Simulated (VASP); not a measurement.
# Cr (Im-3m) in VASP: a series of runs

The runs below take Cr through single point, with RPBE.

Program: VASP 6.6.1. These are calculated values, not measurements. Logs are shortened: lines on timing, memory, paths and dates and some standing lists are left out, and cuts for length are marked.

## 1. The cell of the first run

It takes space group Im-3m (No. 229, cubic). The conventional cell has a = 2.824 Å, b = 2.824 Å, c = 2.824 Å, α = 90.00°, β = 90.00°, γ = 90.00°. Within 3.2 Å of Cr (site symmetry m-3m) lie 14 Cr at 2.45 to 2.82 Å.

## 2. Single point, RPBE, collinear spin, antiferromagnetic start (11.26 Å³/atom)

The input, INCAR:

```
ALGO = Normal
EDIFF = 1E-6
ENCUT = 500
GGA = RP
GGA_COMPAT = F
ISIF = 2
ISMEAR = -1
ISPIN = 2
LASPH = T
LCHARG = F
LMAXMIX = 4
LORBIT = 11
LREAL = F
LWAVE = F
MAGMOM = 1.41 -1.41
NBANDS = 23
NELM = 200
PREC = Accurate
SIGMA = 0.05
```

The input, KPOINTS:

```
k-points
0
Gamma
  18 18 18
```

The input, POSCAR:

```
Cr
1.0
    2.8242475120      0.0000000000      0.0000000000
    0.0000000000      2.8242475120      0.0000000000
    0.0000000000      0.0000000000      2.8242475120
Cr
2
Direct
    0.0000000000      0.0000000000      0.0000000000
    0.5000000000      0.5000000000      0.5000000000
```

Potentials or basis: VASP PAW PBE potentials, release 64 (Cr_pv).

Launch:

```
> cat potpaw_PBE.64/Cr_pv/POTCAR > POTCAR
> mpirun -np 1 vasp_std > vasp.out
```

OUTCAR:

```text
EDIFF = 1E-6
   ENCUT = 500
   GGA = RP
   ISIF = 2
   ISMEAR = -1
   ISPIN = 2
   LASPH = T
   LORBIT = 11
   LREAL = F
   NELM = 200
   PREC = Accurate

 ion  position               nearest neighbor table
   1  0.000  0.000  0.000-   2 2.45   2 2.45   2 2.45   2 2.45   2 2.45   2 2.45   2 2.45   2 2.45

   2  0.500  0.500  0.500-   1 2.45   1 2.45   1 2.45   1 2.45   1 2.45   1 2.45   1 2.45   1 2.45

  LATTYP: Found a simple cubic cell.
 ALAT       =     2.8242475120

  Lattice vectors:

 A1 = (   2.8242475120,   0.0000000000,   0.0000000000)
 A2 = (   0.0000000000,   2.8242475120,   0.0000000000)
 A3 = (   0.0000000000,   0.0000000000,   2.8242475120)

Analysis of symmetry for initial positions (statically):
=====================================================================
 Subroutine PRICEL returns following result:

  LATTYP: Found a body centered cubic cell.
 ALAT       =     2.8242475120

  Lattice vectors:

 A1 = (   1.4121237560,   1.4121237560,  -1.4121237560)
 A2 = (  -1.4121237560,   1.4121237560,   1.4121237560)
 A3 = (   1.4121237560,  -1.4121237560,   1.4121237560)

   2 primitive cells build up your supercell.

 Routine SETGRP: Setting up the symmetry group for a
 simple cubic supercell.

 Subroutine GETGRP returns: Found 48 space group operations
 (whereof 48 operations were pure point group operations)
 out of a pool of 48 trial point group operations.

The static configuration has the point symmetry O_h .

Analysis of symmetry for dynamics (positions and initial velocities):
=====================================================================
 Subroutine PRICEL returns following result:

  LATTYP: Found a body centered cubic cell.
 ALAT       =     2.8242475120

  Lattice vectors:

 A1 = (   1.4121237560,   1.4121237560,  -1.4121237560)
 A2 = (  -1.4121237560,   1.4121237560,   1.4121237560)
 A3 = (   1.4121237560,  -1.4121237560,   1.4121237560)

   2 primitive cells build up your supercell.

 Routine SETGRP: Setting up the symmetry group for a
 simple cubic supercell.

 Subroutine GETGRP returns: Found 48 space group operations
 (whereof 48 operations were pure point group operations)
 out of a pool of 48 trial point group operations.

The dynamic configuration has the point symmetry O_h .

Analysis of structural, dynamic, and magnetic symmetry:
=====================================================================
 Subroutine PRICEL returns following result:

  LATTYP: Found a body centered cubic cell.
 ALAT       =     2.8242475120

  Lattice vectors:

 A1 = (   1.4121237560,   1.4121237560,  -1.4121237560)
 A2 = (  -1.4121237560,   1.4121237560,   1.4121237560)
 A3 = (   1.4121237560,  -1.4121237560,   1.4121237560)

   2 primitive cells build up your supercell.

 Routine SETGRP: Setting up the symmetry group for a
 simple cubic supercell.

 Subroutine GETGRP returns: Found 48 space group operations
 (whereof 48 operations were pure point group operations)
 out of a pool of 48 trial point group operations.

The overall configuration has the point symmetry O_h .

 Subroutine INISYM returns: Found 48 space group operations
 (whereof 48 operations are pure point group operations),
 and found     2 'primitive' translations

----------------------------------------------------------------------------------------

                                     Primitive cell

  volume of cell :      11.2636

  direct lattice vectors                    reciprocal lattice vectors
     1.412123756  1.412123756 -1.412123756     0.354076615  0.354076615  0.000000000
    -1.412123756  1.412123756  1.412123756    -0.000000000  0.354076615  0.354076615
     1.412123756 -1.412123756  1.412123756     0.354076615  0.000000000  0.354076615

  length of vectors
     2.445870092  2.445870092  2.445870092     0.500739952  0.500739952  0.500739952

  position of ions in fractional coordinates (direct lattice)
     0.000000000  0.000000000  0.000000000

  ion indices of the primitive-cell ions
   primitive index   ion index
                 1           1

----------------------------------------------------------------------------------------

 KPOINTS: k-points

Automatic generation of k-mesh.
 Grid dimensions read from file:
 generate k-points for:   18   18   18

 Generating k-lattice:

  Cartesian coordinates                     Fractional coordinates (reciprocal lattice)
     0.019670923  0.000000000  0.000000000     0.055555556  0.000000000  0.000000000
     0.000000000  0.019670923  0.000000000     0.000000000  0.055555556  0.000000000
     0.000000000  0.000000000  0.019670923     0.000000000  0.000000000  0.055555556

  Length of vectors
     0.019670923  0.019670923  0.019670923

  Shift w.r.t. Gamma in fractional coordinates (k-lattice)
     0.000000000  0.000000000  0.000000000

 Subroutine IBZKPT returns following result:
 ===========================================

 Found    220 irreducible k-points:

 Following reciprocal coordinates:
            Coordinates               Weight
  0.000000  0.000000  0.000000      1.000000
  0.055556  0.000000  0.000000      6.000000
  0.111111  0.000000  0.000000      6.000000
  0.166667  0.000000  0.000000      6.000000
  0.222222  0.000000  0.000000      6.000000
  0.277778  0.000000  0.000000      6.000000
[... 16 lines left out ...]
  0.277778  0.111111  0.000000     24.000000
  0.333333  0.111111  0.000000     24.000000
 [... further k-points ...]
   k-points           NKPTS =    220   k-points in BZ     NKDIM =    220   number of bands    NBANDS=     23
   number of dos      NEDOS =    301   number of ions     NIONS =      2
   total plane-waves  NPLWV =  13824
   dimension x,y,z NGX =    24 NGY =   24 NGZ =   24
   dimension x,y,z NGXF=    48 NGYF=   48 NGZF=   48
   ions per type =               2
   NGX,Y,Z   is equivalent  to a cutoff of  14.13, 14.13, 14.13 a.u.
   NGXF,Y,Z  is equivalent  to a cutoff of  28.25, 28.25, 28.25 a.u.
 SYSTEM =  unknown system
   PREC   = accura    normal or accurate (medium, high low for compatibility)
   ISTART =      0    job   : 0-new  1-cont  2-samecut
   ICHARG =      2    charge: 1-file 2-atom 10-const
   ISPIN  =      2    spin polarized calculation?
   LNONCOLLINEAR =      F non collinear calculations
   LSORBIT =      F    spin-orbit coupling
   LASPH  =      T    aspherical Exc in radial PAW
   ENCUT  =  500.0 eV  36.75 Ry    6.06 a.u.   5.15  5.15  5.15*2*pi/ulx,y,z
   NELM   =    200;   NELMIN=  2; NELMDL= -5     # of ELM steps
   EDIFF  = 0.1E-05   stopping-criterion for ELM
   LREAL  =      F    real-space projection
   EDIFFG = 0.1E-04   stopping-criterion for IOM
   NSW    =      0    number of steps for IOM
   IBRION =     -1    ionic relax: 0-MD 1-quasi-New 2-CG
   NFREE  =      0    steps in history (QN), initial steepest desc. (CG)
   ISIF   =      2    stress and relaxation
   ISYM   =      2    0-nonsym 1-usesym 2-fastsym
   POTIM  = 0.5000    time-step for ionic-motion
   TEBEG  =    0.0;   TEEND  =   0.0 temperature during run
   PSTRESS=    0.0 pullay stress
   NELECT =      24.0000    total number of electrons
   NUPDOWN=      -1.0000    fix difference up-down
   EMIN   =  10.00;   EMAX   =-10.00  energy-range for DOS
   EFERMI =   0.00;   METHOD = LEGACY
   ISMEAR =    -1;   SIGMA  =   0.05  broadening in eV -4-tet -1-fermi 0-gaus
   EFERMI_NEDOS =   21; number of points for ismear=-14 and -15
   IALGO  =     38    algorithm
   IMIX   =      4    mixing-type and parameters
     AMIX     =   0.40;   BMIX     =  1.00
     AMIX_MAG =   1.60;   BMIX_MAG =  1.00
  volume/ion in A,a.u.               =      11.26        76.01
  Fermi-wavevector in a.u.,A,eV,Ry     =   1.672024  3.159667 38.037318  2.795664
  Thomas-Fermi vector in A             =   2.757244
   LORBIT       =     11    0 simple, 1 ext, 2 COOP (PROOUT), +10 PAW based schemes
   GGA     = RP    functional components
   LHFCALC =     F    Hartree Fock is set to
   AEXX    =    0.0000 exact exchange contribution
   IVDW    =     0    specifies the selected vdW correction
   LEPSILON=     F    determine dielectric tensor
   LRPA    =     F    only Hartree local field effects (RPA)
 spin polarized calculation
  energy-cutoff  :      500.00
  volume of cell :       22.53
 maximum number of plane-waves:       587
 NGX is ok and might be reduce to    24

 number of electron      24.0000008 magnetization      -0.0000000

 number of electron      24.0000008 magnetization       0.0000000

 Free energy of the ion-electron system (eV)
  ---------------------------------------------------
  ext. energy  EPLUGINS =         0.00000000
  ---------------------------------------------------
  free energy    TOTEN  =       -17.96447952 eV

  energy without entropy =      -17.95952876  energy(sigma->0) =      -17.96200414

 E-fermi :  11.4253     XC(G=0): -13.6898

 val. band max:       11.3816067338   @ k =   0.3333   0.0556   0.0556
 cond. band min:      11.4286303578   @ k =   0.4444   0.1111   0.1111
 fundamental gap:      0.0470236240
 Fermi energy:        11.4252609806

 spin component 1

 k-point     1 :       0.0000    0.0000    0.0000
  band No.  band energies     occupation
      1     -32.1491      1.00000
      2     -32.1491      1.00000
      3     -32.1491      1.00000
      4     -30.9658      1.00000
      5     -30.9658      1.00000
      6     -30.9658      1.00000
[... 15 lines left out ...]
     22      22.3099      0.00000
     23      29.1456      0.00000

 k-point     2 :       0.0556    0.0000    0.0000
  band No.  band energies     occupation
      1     -32.1518      1.00000
      2     -32.1459      1.00000
      3     -32.1459      1.00000
      4     -30.9746      1.00000
      5     -30.9684      1.00000
      6     -30.9684      1.00000
[... 15 lines left out ...]
     22      22.4739      0.00000
     23      29.1481      0.00000
[... 544 lines left out ...]
     22      25.9218      0.00000
     23      29.6531      0.00000

 k-point    24 :       0.3333    0.1111    0.0000
  band No.  band energies     occupation
      1     -32.2345      1.00000
      2     -32.0891      1.00000
      3     -32.0586      1.00000
      4     -31.1830      1.00000
      5     -31.0365      1.00000
      6     -31.0274      1.00000
[... 15 lines left out ...]
     22      27.0005      0.00000
     23      29.6684      0.00000

 [... further k-points ...]

 spin component 2

 k-point     1 :       0.0000    0.0000    0.0000
  band No.  band energies     occupation
      1     -32.1491      1.00000
      2     -32.1491      1.00000
      3     -32.1491      1.00000
      4     -30.9658      1.00000
      5     -30.9658      1.00000
      6     -30.9658      1.00000
[... 15 lines left out ...]
     22      22.3099      0.00000
     23      29.1456      0.00000

 k-point     2 :       0.0556    0.0000    0.0000
  band No.  band energies     occupation
      1     -32.1518      1.00000
      2     -32.1459      1.00000
      3     -32.1459      1.00000
      4     -30.9746      1.00000
      5     -30.9684      1.00000
      6     -30.9684      1.00000
[... 15 lines left out ...]
     22      22.4739      0.00000
     23      29.1481      0.00000
[... 544 lines left out ...]
     22      25.9218      0.00000
     23      29.6531      0.00000

 k-point    24 :       0.3333    0.1111    0.0000
  band No.  band energies     occupation
      1     -32.2345      1.00000
      2     -32.0891      1.00000
      3     -32.0586      1.00000
      4     -31.1830      1.00000
      5     -31.0365      1.00000
      6     -31.0274      1.00000
[... 15 lines left out ...]
     22      27.0005      0.00000
     23      29.6684      0.00000

 [... further k-points ...]

------------------------ aborting loop because EDIFF is reached ----------------------------------------

  FORCE on cell =-STRESS in cart. coord.  units (eV):
  Direction    XX          YY          ZZ          XY          YZ          ZX
  --------------------------------------------------------------------------------------
  -------------------------------------------------------------------------------------
  Total        2.2016962      2.2016962      2.2016962     -0.0000000      0.0000000      0.0000000
  in kB      156.5884430    156.5884430    156.5884430     -0.0000000      0.0000000      0.0000000
  external PRESSURE =     156.5884430 kB  Pullay stress =       0.0000000 kB

 VOLUME and BASIS-vectors are now :
 -----------------------------------------------------------------------------
  energy-cutoff  :      500.00
  volume of cell :       22.53
      direct lattice vectors                 reciprocal lattice vectors
     2.824247512  0.000000000  0.000000000     0.354076615  0.000000000  0.000000000
     0.000000000  2.824247512  0.000000000     0.000000000  0.354076615  0.000000000
     0.000000000  0.000000000  2.824247512     0.000000000  0.000000000  0.354076615

 POSITION                                       TOTAL-FORCE (eV/Angst)
 -----------------------------------------------------------------------------------
      0.00000      0.00000      0.00000        -0.000000      0.000000     -0.000000
      1.41212      1.41212      1.41212         0.000000     -0.000000      0.000000
 -----------------------------------------------------------------------------------
    total drift:                                0.000000      0.000000     -0.000000

  FREE ENERGIE OF THE ION-ELECTRON SYSTEM (eV)
  ---------------------------------------------------
  free  energy   TOTEN  =       -17.9644795207 eV

  energy  without entropy=      -17.9595287645  energy(sigma->0) =      -17.96200414

 total charge

# of ion       s       p       d       tot
------------------------------------------
    1        0.466   6.420   4.240  11.126
    2        0.466   6.420   4.240  11.126
--------------------------------------------------
tot          0.931  12.840   8.481  22.253

 magnetization (x)

# of ion       s       p       d       tot
------------------------------------------
    1        0.010   0.007   0.944   0.961
    2       -0.010  -0.007  -0.944  -0.961
--------------------------------------------------
tot          0.000   0.000   0.000   0.000
```

Wall time 2.9 min (1 thread of Oxide Virtual Turin-like, shared host); peak memory 0.22 GiB.

Results:

| Item | Value |
| --- | --- |
| Free energy | -17.9645 eV |
| Pressure | 15.7 GPa |
| Band gap on the k mesh | zero (filled and empty bands overlap) |
| Net moment | 0.00 μB per cell |
| Site moments | Cr +0.96, -0.96 μB |
| Valence electrons inside the program's atomic spheres | Cr 11.13 |

Caveat: the cell stands under pressure; the antiferromagnetic order is the one typed at the start, and another may lie lower; the PAW data sets were made with another functional, which shifts forces and pressure a little.

## 3. Single point, RPBE, collinear spin, antiferromagnetic start (11.75 Å³/atom)

This run uses another cell than the first one, of 11.75 Å³/atom.

The input, INCAR:

```
ALGO = Normal ; EDIFF = 1E-6
ENCUT = 500 ; GGA = RP
GGA_COMPAT = F ; ISIF = 2
ISMEAR = -1 ; ISPIN = 2
LASPH = T ; LCHARG = T
LELF = T ; LMAXMIX = 4
LORBIT = 11 ; LREAL = F
LVHAR = T ; LWAVE = F
MAGMOM = 1.41 -1.41 ; NBANDS = 23
NELM = 200 ; PREC = Accurate
SIGMA = 0.05
```

KPOINTS is that of step 2.

The input, POSCAR:

```
Cr
1.0
    2.8645993568      0.0000000000      0.0000000000
    0.0000000000      2.8645993568      0.0000000000
    0.0000000000      0.0000000000      2.8645993568
Cr
2
Direct
    0.0000000000      0.0000000000      0.0000000000
    0.5000000000      0.5000000000      0.5000000000
```

Potentials or basis: VASP PAW PBE potentials, release 64 (Cr_pv).

Launch:

```
> cat potpaw_PBE.64/Cr_pv/POTCAR > POTCAR
> mpirun -np 1 vasp_std > vasp.out
```

Wall time 3 min (1 thread of Oxide Virtual Turin-like, shared host); peak memory 0.23 GiB.

Results (log left out):

```
Free energy                                           : -18.0328 eV
Pressure                                              : 6.7 GPa
Band gap on the k mesh                                : zero (filled and empty bands overlap)
Net moment                                            : 0.00 μB per cell
Site moments                                          : Cr +1.25, -1.25 μB
Valence electrons inside the program's atomic spheres : Cr 11.03
```

Levels at points of the mesh, in eV from the Fermi level:
Spin up:
```csv
k point,band 10,band 11,band 12,band 13,band 14,band 15
"(0.00, 0.00, 0.00)",-0.89,-0.89,-0.89,1.30,1.30,2.66
"(0.50, 0.00, 0.00)",-1.20,-0.87,-0.87,0.13,0.31,0.31
"(0.50, 0.50, 0.00)",-2.36,1.07,1.07,1.07,1.13,1.42
"(0.50, 0.50, 0.50)",-1.81,-1.81,-1.81,1.13,1.13,2.18
```
Spin down:
```
           k point  band 10  band 11  band 12  band 13  band 14  band 15
(0.00, 0.00, 0.00)    -0.89    -0.89    -0.89     1.30     1.30     2.66
(0.50, 0.00, 0.00)    -1.20    -0.87    -0.87     0.13     0.31     0.31
(0.50, 0.50, 0.00)    -2.36     1.07     1.07     1.07     1.13     1.42
(0.50, 0.50, 0.50)    -1.81    -1.81    -1.81     1.13     1.13     2.18
```

Caveat: the cell stands under pressure; the antiferromagnetic order is the one typed at the start, and another may lie lower; the PAW data sets were made with another functional, which shifts forces and pressure a little.

## 4. Single point, RPBE, collinear spin, antiferromagnetic start (12.24 Å³/atom)

This run uses another cell than the first one, of 12.24 Å³/atom.

The input, INCAR:

```
SYSTEM = Cr
PREC = Accurate
ENCUT = 500
EDIFF = 1E-6
ISMEAR = -1
SIGMA = 0.05
LREAL = .False.
LASPH = .True.
NELM = 200
ALGO = Normal
ISIF = 2
LWAVE = .False.
LCHARG = .False.
ISPIN = 2
MAGMOM = 1.41 -1.41
LORBIT = 11
LMAXMIX = 4
GGA = RP
NBANDS = 23
GGA_COMPAT = .False.
```

The input, KPOINTS:

```
regular mesh
0
Gamma
  18 18 18
  0 0 0
```

The input, POSCAR:

```
Cr
1.0
    2.9038453207      0.0000000000      0.0000000000
    0.0000000000      2.9038453207      0.0000000000
    0.0000000000      0.0000000000      2.9038453207
Cr
2
Direct
    0.0000000000      0.0000000000      0.0000000000
    0.5000000000      0.5000000000      0.5000000000
```

Launch:

```
> cat potpaw_PBE.64/Cr_pv/POTCAR > POTCAR
> mpirun -np 1 vasp_std > vasp.out
```

It took 3.5 min on 1 thread of Oxide Virtual Turin-like, shared host; peak memory 0.24 GiB.

It converged, with:

```yaml
Free_energy: -18.0544 eV
Pressure: 0.3 GPa
Band_gap_on_the_k_mesh: zero (filled and empty bands overlap)
Net_moment: 0.00 μB per cell
Site_moments: Cr +1.52, -1.52 μB
Valence_electrons_inside_the_program's_atomic_spheres: Cr 10.95
```

Levels at points of the mesh, in eV from the Fermi level:
Spin up:
```tsv
k point	band 10	band 11	band 12	band 13	band 14	band 15
(0.00, 0.00, 0.00)	-0.89	-0.89	-0.89	1.28	1.28	2.62
(0.50, 0.00, 0.00)	-0.96	-0.95	-0.95	-0.01	0.47	0.47
(0.50, 0.50, 0.00)	-2.25	0.89	0.96	0.96	1.05	1.43
(0.50, 0.50, 0.50)	-1.63	-1.63	-1.63	0.94	0.94	2.25
```
Spin down:
| k point | band 9 | band 10 | band 11 | band 12 | band 13 | band 14 | band 15 | band 16 |
| --- | --- | --- | --- | --- | --- | --- | --- | --- |
| (0.00, 0.00, 0.00) | -3.94 | -0.89 | -0.89 | -0.89 | 1.28 | 1.28 | 2.62 | 2.62 |
| (0.50, 0.00, 0.00) | -2.06 | -0.96 | -0.95 | -0.95 | -0.01 | 0.47 | 0.47 | 1.59 |
| (0.50, 0.50, 0.00) | -2.25 | -2.25 | 0.89 | 0.96 | 0.96 | 1.05 | 1.43 | 2.20 |
| (0.50, 0.50, 0.50) | -2.60 | -1.63 | -1.63 | -1.63 | 0.94 | 0.94 | 2.25 | 2.25 |

Caveat: the antiferromagnetic order is the one typed at the start, and another may lie lower; the PAW data sets were made with another functional, which shifts forces and pressure a little.

## 5. Summary

```csv
cell,gap on the mesh (eV),pressure (GPa),moment (μB)
"a = 2.824 Å, 2 atoms",none,15.7,0.00
"a = 2.865 Å, 2 atoms",none,6.7,0.00
"a = 2.904 Å, 2 atoms",none,0.3,0.00
```

Alike in all rows: task single point; level RPBE; potentials or basis VASP PAW PBE potentials, release 64 (Cr_pv); spin collinear, antiferromagnetic start; k mesh 18 × 18 × 18; cutoff (eV) 500; smearing fermi-dirac 0.05 eV.

Caveats: the antiferromagnetic order is the one typed at the start, and another may lie lower; the PAW data sets were made with another functional, which shifts forces and pressure a little; the cell stands under pressure (at least some runs).

Total energies depend on the potentials used, so only differences within one code and one set of settings carry meaning.

The gap in the log of VASP goes by the Fermi energy; the results here count the filled bands.